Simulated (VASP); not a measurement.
Input of a VASP 6.6.1 run:

File INCAR:

```
PREC     = Accurate       # precision mode
ENCUT    = 600            # plane-wave cutoff, eV
EDIFF    = 1E-6           # SCF threshold, eV
ISMEAR   = -1             # smearing method
SIGMA    = 0.05           # smearing width, eV
LREAL    = False          # projectors in reciprocal space
LASPH    = True           # aspherical terms in the spheres
NELM     = 200            # most SCF steps
ALGO     = Normal         # electronic algorithm
ISIF     = 2              # what is computed and relaxed
LWAVE    = False          # write WAVECAR
LCHARG   = False          # write CHGCAR
ISPIN    = 2              # spin polarisation
MAGMOM   = 5              # initial moments
LORBIT   = 11             # projections on sites
LMAXMIX  = 6              # l up to which the mixer works
GGA      = CA             # functional
NBANDS   = 20             # bands
GGA_COMPAT= False
```

KPOINTS

```
Automatic mesh
0
Gamma
  7 7 7
```

File POSCAR:

```
Dy
1.0
    3.4647640271     -0.0000000192     -0.0000000332
   -1.1549213243      3.2666108581     -0.0000000332
   -1.1549213243     -1.6333053811      2.8289680151
Dy
1
Direct
    0.0000000000      0.0000000000      0.0000000000
```

Potentials or basis: VASP PAW PBE potentials, release 64 (Dy).

Launch:

```console
$ cat potpaw_PBE.64/Dy/POTCAR > POTCAR
$ mpirun -np 1 vasp_std > vasp.out
```

Task: What does it give for the net moment?

Result: 4.53 μB per cell.

Task: Predict the site moments.

Result: Dy +4.49 μB.

Caveat: the magnetic or orbital state may not be the lowest; the cell stands under tension. The state reached can hang on the start; a lower one may exist.

Time and hardware: the LDA single point behind this took 2.1 min of wall time on one MPI rank of Intel Xeon 8481C. The host was shared with other jobs.
